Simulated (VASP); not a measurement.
# MnO2 (fluorite type) (Fm-3m) in VASP: a series of runs, part 2 of 2

VASP 6.6.1. Earlier steps stand in the parts before.

## 3. Single point, PBE

This run uses another cell than the first one, of 8.22 Å³/atom, 1.020 times its volume.

INCAR reads:

```
ALGO = Normal ; EDIFF = 1E-6
ENCUT = 520 ; GGA = PE
ISIF = 2 ; ISMEAR = -1
LASPH = True ; LCHARG = False
LREAL = False ; LWAVE = False
NBANDS = 20 ; NELM = 80
PREC = Accurate ; SIGMA = 0.06122561905347299
```

KPOINTS reads:

```
k-points
0
Gamma
  21 21 21
```

POSCAR reads:

```
MnO2
1.0
    0.0000000000      2.3098963861      2.3098963861
    2.3098963861      0.0000000000      2.3098963861
    2.3098963861      2.3098963861      0.0000000000
Mn O
1 2
Direct
    0.0000000000      0.0000000000      0.0000000000
    0.2500000000      0.2500000000      0.2500000000
    0.7500000000      0.7500000000      0.7500000000
```

Potentials or basis: VASP PAW PBE potentials, release 64 (Mn_pv, O).

Command:

```sh
cat potpaw_PBE.64/Mn_pv/POTCAR potpaw_PBE.64/O/POTCAR > POTCAR
mpirun -np 1 vasp_std > vasp.out
```

OUTCAR:

```text
EDIFF = 1E-6
   ENCUT = 520
   GGA = PE
   ISIF = 2
   ISMEAR = -1
   LASPH = True
   LREAL = False
   NELM = 80
   PREC = Accurate

 ion  position               nearest neighbor table
   1  0.000  0.000  0.000-   3 2.00   3 2.00   3 2.00   2 2.00   3 2.00   2 2.00   2 2.00   2 2.00

   2  0.250  0.250  0.250-   1 2.00   1 2.00   1 2.00   1 2.00
   3  0.750  0.750  0.750-   1 2.00   1 2.00   1 2.00   1 2.00

  LATTYP: Found a face centered cubic cell.
 ALAT       =     4.6197927722

  Lattice vectors:

[... 193 lines left out ...]
      6       0.3117      2.00000
[... 541 lines left out ...]
     19      25.0341      0.00000
     20      25.0656      0.00000

 [... further k-points ...]
[... 5 lines left out ...]
  --------------------------------------------------------------------------------------
  -------------------------------------------------------------------------------------
  Total        0.1513918      0.1513918      0.1513918     -0.0000000      0.0000000     -0.0000000
  in kB        9.8402317      9.8402317      9.8402317     -0.0000000      0.0000000     -0.0000000
  external PRESSURE =       9.8402317 kB  Pullay stress =       0.0000000 kB

 VOLUME and BASIS-vectors are now :
 -----------------------------------------------------------------------------
  energy-cutoff  :      520.00
  volume of cell :       24.65
      direct lattice vectors                 reciprocal lattice vectors
     0.000000000  2.309896386  2.309896386    -0.216459926  0.216459926  0.216459926
     2.309896386  0.000000000  2.309896386     0.216459926 -0.216459926  0.216459926
     2.309896386  2.309896386  0.000000000     0.216459926  0.216459926 -0.216459926

 POSITION                                       TOTAL-FORCE (eV/Angst)
 -----------------------------------------------------------------------------------
      0.00000      0.00000      0.00000        -0.000000     -0.000000     -0.000000
      1.15495      1.15495      1.15495         0.000000      0.000000     -0.000000
      3.46484      3.46484      3.46484        -0.000000      0.000000      0.000000
 -----------------------------------------------------------------------------------
    total drift:                               -0.000000      0.000000      0.000000

  FREE ENERGIE OF THE ION-ELECTRON SYSTEM (eV)
  ---------------------------------------------------
  free  energy   TOTEN  =       -22.1296284571 eV

  energy  without entropy=      -22.0701535825  energy(sigma->0) =      -22.09989102
```

Wall time 70 s (1 thread of AMD EPYC 9R45 (Zen 5), shared host); peak memory 0.21 GiB.

What came out:

* Free energy: -22.1296 eV
* Pressure: 1.0 GPa

Caveat: an odd number of electrons without spin polarisation forces a metal; a magnetic or distorted state may lie lower; the run has no spin polarisation; semilocal functionals often make such compounds metallic where correlation or magnetic order opens a gap, which also shifts bond lengths.

## 4. Single point, PBE

This run uses another cell than the first one, of 8.38 Å³/atom, 1.041 times its volume.

INCAR reads:

```
PREC = Accurate
ENCUT = 520
EDIFF = 1E-7
ISMEAR = -1
SIGMA = 0.06122561905347299
LREAL = False
LASPH = True
NELM = 100
ALGO = Normal
ISIF = 2
LWAVE = False
LCHARG = False
GGA = PE
NBANDS = 20
```

KPOINTS reads:

```
regular mesh
0
Gamma
  21 21 21
```

POSCAR reads:

```
MnO2
1.0
    0.0000000000      2.3251941590      2.3251941590
    2.3251941590      0.0000000000      2.3251941590
    2.3251941590      2.3251941590      0.0000000000
Mn O
1 2
Direct
    0.0000000000      0.0000000000      0.0000000000
    0.2500000000      0.2500000000      0.2500000000
    0.7500000000      0.7500000000      0.7500000000
```

Command:

```sh
cat potpaw_PBE.64/Mn_pv/POTCAR potpaw_PBE.64/O/POTCAR > POTCAR
mpirun -np 1 vasp_std > vasp.out
```

It took 74 s on 1 thread of AMD EPYC 9R45 (Zen 5), shared host; peak memory 0.21 GiB.

It converged, with:

```
Free energy : -22.1252 eV
Pressure    : -4.4 GPa
```

Levels at points of the mesh, in eV from the Fermi level:
```csv
k point,band 10,band 11,band 12,band 13,band 14,band 15,band 16,band 17
"(0.00, 0.00, 0.00)",-1.30,-1.30,-0.78,-0.78,2.94,2.94,2.94,7.94
```

Caveat: an odd number of electrons without spin polarisation forces a metal; a magnetic or distorted state may lie lower; the run has no spin polarisation; semilocal functionals often make such compounds metallic where correlation or magnetic order opens a gap, which also shifts bond lengths. Spin polarisation is off, so any magnetic state and its effect on volume and gap are missing.

## 5. Single point, PBE

This run uses another cell than the first one, of 8.38 Å³/atom, 1.041 times its volume.

INCAR reads:

```
SYSTEM = MnO2
  ALGO = Normal
  EDIFF = 1E-7
  ENCUT = 520
  GGA = PE
  ISIF = 2
  ISMEAR = -1
  LASPH = .TRUE.
  LCHARG = .FALSE.
  LREAL = .FALSE.
  LWAVE = .FALSE.
  NBANDS = 20
  NELM = 100
  PREC = Accurate
  SIGMA = 0.06122561905347299
```

KPOINTS reads:

```
k-points
0
G
  21 21 21
  0 0 0
```

POSCAR is that of step 4.

Command:

```sh
cat potpaw_PBE.64/Mn_pv/POTCAR potpaw_PBE.64/O/POTCAR > POTCAR
mpirun -np 1 vasp_std > vasp.out
```

Wall time 74 s (1 thread of AMD EPYC 9R45 (Zen 5), shared host); peak memory 0.21 GiB.

The run converged. Its results:

| Property | Result |
| --- | --- |
| Free energy | -22.1252 eV |
| Pressure | -4.4 GPa |

Levels at points of the mesh, in eV from the Fermi level:
```tsv
k point	band 10	band 11	band 12	band 13	band 14	band 15	band 16	band 17
(0.00, 0.00, 0.00)	-1.30	-1.30	-0.78	-0.78	2.94	2.94	2.94	7.94
```

Caveat: an odd number of electrons without spin polarisation forces a metal; a magnetic or distorted state may lie lower; the run has no spin polarisation; semilocal functionals often make such compounds metallic where correlation or magnetic order opens a gap, which also shifts bond lengths.

## 6. Summary

```csv
cell,gap on the mesh (eV),pressure (GPa)
"a = 3.245 Å, angles 60.0°, 3 atoms",none,6.9
"a = 3.267 Å, angles 60.0°, 3 atoms",none,1.0
"a = 3.288 Å, angles 60.0°, 3 atoms",none,-4.4
```

Alike in all rows: task single point; level PBE; potentials or basis VASP PAW PBE potentials, release 64 (Mn_pv, O); no spin polarisation; k mesh 21 × 21 × 21; cutoff (eV) 520; smearing fermi-dirac 0.0612256 eV.

Caveats: an odd number of electrons without spin polarisation forces a metal; a magnetic or distorted state may lie lower; the run has no spin polarisation; semilocal functionals often make such compounds metallic where correlation or magnetic order opens a gap, which also shifts bond lengths.

Total energies depend on the potentials used, so only differences within one code and one set of settings carry meaning.
